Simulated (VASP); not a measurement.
# O (C2/m) in VASP: single point with LDA

Aim: the single point of O with LDA.

Program: VASP 6.6.1. These are calculated values, not measurements. Logs are shortened: lines on timing, memory, paths and dates and some standing lists are left out, and cuts for length are marked.

### 1 The cell of the first run

The structure is monoclinic, space group C2/m (No. 12). Conventional cell: a = 5.703 Å, b = 3.325 Å, c = 4.363 Å, α = 90.00°, β = 123.29°, γ = 90.00°. O (site symmetry m) has 1 O at 1.20 Å within 1.6 Å.

### 2 Single point, LDA

INCAR

```
SYSTEM = O
PREC     = Accurate       ! precision mode
ENCUT    = 600            ! plane-wave cutoff, eV
EDIFF    = 1E-6           ! SCF threshold, eV
ISMEAR   = -1             ! smearing method
SIGMA    = 0.1            ! smearing width, eV
LREAL    = .False.        ! projectors in reciprocal space
LASPH    = .True.         ! aspherical terms in the spheres
NELM     = 120            ! most SCF steps
ALGO     = Normal         ! electronic algorithm
ISIF     = 2              ! what is computed and relaxed
LWAVE    = .False.        ! write WAVECAR
LCHARG   = .True.         ! write CHGCAR
LELF     = .True.         ! ELF
LVHAR    = .True.       
NBANDS   = 13             ! bands
GGA_COMPAT= .False.
```

KPOINTS

```
Automatic mesh
0
Gamma
  5 5 4
  0 0 0
```

POSCAR

```
O
1.0
    2.8514000000     -1.6624200000      0.0000000000
    2.8514000000      1.6624200000      0.0000000000
   -2.3944900000      0.0000000000      3.6470500000
O
2
Direct
    0.0683602333      0.0683602333      0.1643746193
    0.9316397667      0.9316397667      0.8356253807
```

Potentials or basis: VASP PAW LDA potentials, release 64 (O).

The run is started by

```console
> cat potpaw_LDA.64/O/POTCAR > POTCAR
> mpirun -np 1 vasp_std > vasp.out
```

OUTCAR:

```text
SYSTEM = O
   PREC = Accurate
   ENCUT = 600
   EDIFF = 1E-6
   ISMEAR = -1
   LREAL = .False.
   LASPH = .True.
   NELM = 120
   ISIF = 2

 ion  position               nearest neighbor table
   1  0.068  0.068  0.164-   2 1.20
   2  0.932  0.932  0.836-   1 1.20

  LATTYP: Found a base centered monoclinic cell.
 ALAT       =     5.7028000000
 B/A-ratio  =     0.5830188679
 C/A-ratio  =     0.7650384013
 COS(beta)  =    -0.5488348134

  Lattice vectors:

 A1 = (   2.8514000000,  -1.6624200000,   0.0000000000)
 A2 = (   2.8514000000,   1.6624200000,   0.0000000000)
 A3 = (  -2.3944900000,   0.0000000000,   3.6470500000)

Analysis of symmetry for initial positions (statically):
=====================================================================
 Subroutine PRICEL returns:
 Original cell was already a primitive cell.

 Routine SETGRP: Setting up the symmetry group for a
 base centered monoclinic supercell.

 Subroutine GETGRP returns: Found  4 space group operations
 (whereof  4 operations were pure point group operations)
 out of a pool of  4 trial point group operations.

The static configuration has the point symmetry C_2h.

Analysis of symmetry for dynamics (positions and initial velocities):
=====================================================================
 Subroutine PRICEL returns:
 Original cell was already a primitive cell.

 Routine SETGRP: Setting up the symmetry group for a
 base centered monoclinic supercell.

 Subroutine GETGRP returns: Found  4 space group operations
 (whereof  4 operations were pure point group operations)
 out of a pool of  4 trial point group operations.

The dynamic configuration has the point symmetry C_2h.

 Subroutine INISYM returns: Found  4 space group operations
 (whereof  4 operations are pure point group operations),
 and found     1 'primitive' translations

----------------------------------------------------------------------------------------

                                     Primitive cell

  volume of cell :      34.5757

  direct lattice vectors                    reciprocal lattice vectors
     2.851400000 -1.662420000  0.000000000     0.175352458 -0.300766353  0.115128586
     2.851400000  1.662420000  0.000000000     0.175352458  0.300766353  0.115128586
    -2.394490000  0.000000000  3.647050000     0.000000000  0.000000000  0.274194212

  length of vectors
     3.300624519  3.300624519  4.362860995     0.366692616  0.366692616  0.274194212

  position of ions in fractional coordinates (direct lattice)
     0.068360233  0.068360233  0.164374619
     0.931639767  0.931639767  0.835625381

  ion indices of the primitive-cell ions
   primitive index   ion index
                 1           1
                 2           2

----------------------------------------------------------------------------------------

 KPOINTS: Automatic mesh

Automatic generation of k-mesh.
 Grid dimensions read from file:
 generate k-points for:    5    5    4

 Generating k-lattice:

  Cartesian coordinates                     Fractional coordinates (reciprocal lattice)
     0.035070492 -0.060153271  0.023025717     0.200000000  0.000000000 -0.000000000
     0.035070492  0.060153271  0.023025717     0.000000000  0.200000000 -0.000000000
     0.000000000  0.000000000  0.068548553     0.000000000  0.000000000  0.250000000

  Length of vectors
     0.073338523  0.073338523  0.068548553

  Shift w.r.t. Gamma in fractional coordinates (k-lattice)
     0.000000000  0.000000000  0.000000000

 Subroutine IBZKPT returns following result:
 ===========================================

 Found     33 irreducible k-points:

 Following reciprocal coordinates:
            Coordinates               Weight
  0.000000  0.000000  0.000000      1.000000
  0.200000  0.000000  0.000000      4.000000
  0.400000  0.000000  0.000000      4.000000
  0.200000  0.200000  0.000000      2.000000
  0.400000  0.200000  0.000000      4.000000
 -0.400000  0.200000 -0.000000      4.000000
[... 16 lines left out ...]
 -0.200000 -0.400000  0.250000      4.000000
 -0.200000 -0.200000  0.250000      2.000000
 [... further k-points ...]
   k-points           NKPTS =     33   k-points in BZ     NKDIM =     33   number of bands    NBANDS=     13
   number of dos      NEDOS =    301   number of ions     NIONS =      2
   total plane-waves  NPLWV =  28224
   dimension x,y,z NGX =    28 NGY =   28 NGZ =   36
   dimension x,y,z NGXF=    56 NGYF=   56 NGZF=   72
   ions per type =               2
   NGX,Y,Z   is equivalent  to a cutoff of  14.10, 14.10, 13.72 a.u.
   NGXF,Y,Z  is equivalent  to a cutoff of  28.21, 28.21, 27.44 a.u.
 SYSTEM =  O
   PREC   = accura    normal or accurate (medium, high low for compatibility)
   ISTART =      0    job   : 0-new  1-cont  2-samecut
   ICHARG =      2    charge: 1-file 2-atom 10-const
   ISPIN  =      1    spin polarized calculation?
   LNONCOLLINEAR =      F non collinear calculations
   LSORBIT =      F    spin-orbit coupling
   LASPH  =      T    aspherical Exc in radial PAW
   ENCUT  =  600.0 eV  44.10 Ry    6.64 a.u.   6.59  6.59  8.71*2*pi/ulx,y,z
   NELM   =    120;   NELMIN=  2; NELMDL= -5     # of ELM steps
   EDIFF  = 0.1E-05   stopping-criterion for ELM
   LREAL  =      F    real-space projection
   EDIFFG = 0.1E-04   stopping-criterion for IOM
   NSW    =      0    number of steps for IOM
   IBRION =     -1    ionic relax: 0-MD 1-quasi-New 2-CG
   NFREE  =      0    steps in history (QN), initial steepest desc. (CG)
   ISIF   =      2    stress and relaxation
   ISYM   =      2    0-nonsym 1-usesym 2-fastsym
   POTIM  = 0.5000    time-step for ionic-motion
   TEBEG  =    0.0;   TEEND  =   0.0 temperature during run
   PSTRESS=    0.0 pullay stress
   NELECT =      12.0000    total number of electrons
   NUPDOWN=      -1.0000    fix difference up-down
   EMIN   =  10.00;   EMAX   =-10.00  energy-range for DOS
   EFERMI =   0.00;   METHOD = LEGACY
   ISMEAR =    -1;   SIGMA  =   0.10  broadening in eV -4-tet -1-fermi 0-gaus
   EFERMI_NEDOS =   21; number of points for ismear=-14 and -15
   IALGO  =     38    algorithm
   IMIX   =      4    mixing-type and parameters
     AMIX     =   0.40;   BMIX     =  1.00
     AMIX_MAG =   1.60;   BMIX_MAG =  1.00
  volume/ion in A,a.u.               =      17.29       116.66
  Fermi-wavevector in a.u.,A,eV,Ry     =   1.150478  2.174088 18.008671  1.323600
  Thomas-Fermi vector in A             =   2.287142
   LORBIT       =      0    0 simple, 1 ext, 2 COOP (PROOUT), +10 PAW based schemes
   GGA     = CA    functional components
   LHFCALC =     F    Hartree Fock is set to
   AEXX    =    0.0000 exact exchange contribution
   IVDW    =     0    specifies the selected vdW correction
   LEPSILON=     F    determine dielectric tensor
   LRPA    =     F    only Hartree local field effects (RPA)
 non-spin polarized calculation
  energy-cutoff  :      600.00
  volume of cell :       34.58
 maximum number of plane-waves:      1182
 NGX is ok and might be reduce to    28

 number of electron      12.0000000 magnetization

 Free energy of the ion-electron system (eV)
  ---------------------------------------------------
  ext. energy  EPLUGINS =         0.00000000
  ---------------------------------------------------
  free energy    TOTEN  =       -10.13487366 eV

  energy without entropy =       -9.99742209  energy(sigma->0) =      -10.06614787

 E-fermi :  -1.9784     XC(G=0):  -8.0858

 val. band max:       -1.9968875221   @ k =  -0.2000   0.4000   0.2500
 cond. band min:      -1.9734044638   @ k =   0.2000   0.0000   0.0000
 fundamental gap:      0.0234830583
 Fermi energy:        -1.9783990421

 k-point     1 :       0.0000    0.0000    0.0000
  band No.  band energies     occupation
      1     -28.9892      2.00000
      2     -15.3268      2.00000
      3     -10.0930      2.00000
      4      -8.7216      2.00000
      5      -8.6627      2.00000
      6      -1.8028      0.29471
      7      -1.6304      0.05976
      8       4.0690      0.00000
      9       8.8721      0.00000
     10      11.1576      0.00000
     11      13.7074      0.00000
     12      15.3448      0.00000
     13      15.9665      0.00000

 k-point     2 :       0.2000    0.0000    0.0000
  band No.  band energies     occupation
      1     -28.9544      2.00000
      2     -15.3566      2.00000
      3      -9.9505      2.00000
      4      -8.9209      2.00000
      5      -8.7579      2.00000
      6      -1.9734      0.97503
      7      -1.7475      0.18078
      8       4.8534      0.00000
      9       8.7241      0.00000
     10      11.0654      0.00000
     11      12.6636      0.00000
     12      15.1229      0.00000
     13      15.6300      0.00000

 k-point     3 :       0.4000    0.0000    0.0000
  band No.  band energies     occupation
      1     -28.8975      2.00000
      2     -15.3986      2.00000
      3      -9.7239      2.00000
      4      -9.2831      2.00000
      5      -8.8505      2.00000
      6      -2.2592      1.88624
      7      -1.8925      0.59493
      8       6.4654      0.00000
      9       8.4225      0.00000
     10       9.9255      0.00000
     11      11.8390      0.00000
     12      13.3022      0.00000
     13      17.0340      0.00000
[... 305 lines left out ...]
 k-point    23 :      -0.2000   -0.4000    0.2500
  band No.  band energies     occupation
      1     -28.9127      2.00000
      2     -15.2821      2.00000
      3      -9.9041      2.00000
      4      -9.2020      2.00000
      5      -8.9107      2.00000
      6      -2.1770      1.75871
      7      -1.8900      0.58486
      8       6.0776      0.00000
      9       8.5229      0.00000
     10      10.6392      0.00000
     11      12.8398      0.00000
     12      13.6909      0.00000
     13      15.5926      0.00000

 k-point    24 :      -0.2000   -0.2000    0.2500
  band No.  band energies     occupation
      1     -28.9552      2.00000
      2     -15.3207      2.00000
      3      -9.9600      2.00000
      4      -9.0207      2.00000
      5      -8.7293      2.00000
      6      -1.8746      0.52318
      7      -1.8001      0.28781
      8       4.8289      0.00000
      9       8.8672      0.00000
     10      11.0773      0.00000
     11      11.9868      0.00000
     12      15.0876      0.00000
     13      16.8624      0.00000

 [... further k-points ...]

------------------------ aborting loop because EDIFF is reached ----------------------------------------

  FORCE on cell =-STRESS in cart. coord.  units (eV):
  Direction    XX          YY          ZZ          XY          YZ          ZX
  --------------------------------------------------------------------------------------
  -------------------------------------------------------------------------------------
  Total       -1.2276196     -1.1556360      1.6519404      0.0000000      0.0000000      0.0069739
  in kB      -56.8857895    -53.5501896     76.5480878      0.0000000      0.0000000      0.3231574
  external PRESSURE =     -11.2959637 kB  Pullay stress =       0.0000000 kB

 VOLUME and BASIS-vectors are now :
 -----------------------------------------------------------------------------
  energy-cutoff  :      600.00
  volume of cell :       34.58
      direct lattice vectors                 reciprocal lattice vectors
     2.851400000 -1.662420000  0.000000000     0.175352458 -0.300766353  0.115128586
     2.851400000  1.662420000  0.000000000     0.175352458  0.300766353  0.115128586
    -2.394490000  0.000000000  3.647050000     0.000000000  0.000000000  0.274194212

 POSITION                                       TOTAL-FORCE (eV/Angst)
 -----------------------------------------------------------------------------------
     -0.00375      0.00000      0.59948        -0.022332      0.000000      1.823770
      3.31206      0.00000      3.04757         0.022332      0.000000     -1.823770
 -----------------------------------------------------------------------------------
    total drift:                               -0.000000     -0.000000     -0.000000

  FREE ENERGIE OF THE ION-ELECTRON SYSTEM (eV)
  ---------------------------------------------------
  free  energy   TOTEN  =       -10.1348736579 eV

  energy  without entropy=       -9.9974220857  energy(sigma->0) =      -10.06614787
```

Run time: 14 s. Hardware: 1 thread of Intel Xeon 8481C, shared host; peak memory 0.14 GiB.

Results:

```
Free energy            : -10.1349 eV
Pressure               : -1.1 GPa
Largest force          : 1.824 eV/Å
Band gap on the k mesh : zero (bands 6 and 7 overlap by 0.44 eV)
```

Forces in eV/Å, atoms in the order of the input:
```
O   -0.022  0.000  1.824
O    0.022  0.000 -1.824
```

Levels at points of the mesh, in eV from the Fermi level:
| k point | band 3 | band 4 | band 5 | band 6 | band 7 | band 8 | band 9 | band 10 |
| --- | --- | --- | --- | --- | --- | --- | --- | --- |
| (0.00, 0.00, 0.00) | -8.11 | -6.74 | -6.68 | 0.18 | 0.35 | 6.05 | 10.85 | 13.14 |
| (0.00, 0.00, 0.50) | -6.97 | -6.80 | -6.74 | 0.33 | 0.50 | 6.79 | 6.97 | 11.95 |

Caveat: the k points lie up to 0.46 Å⁻¹ apart; the standard files for N, O and F lose accuracy on very short bonds; spin is off for a triplet molecule; forces of over 1 eV/Å act on the atoms, so gaps and moduli don't describe the material at rest.

The gap in the log of VASP goes by the Fermi energy; the results here count the filled bands.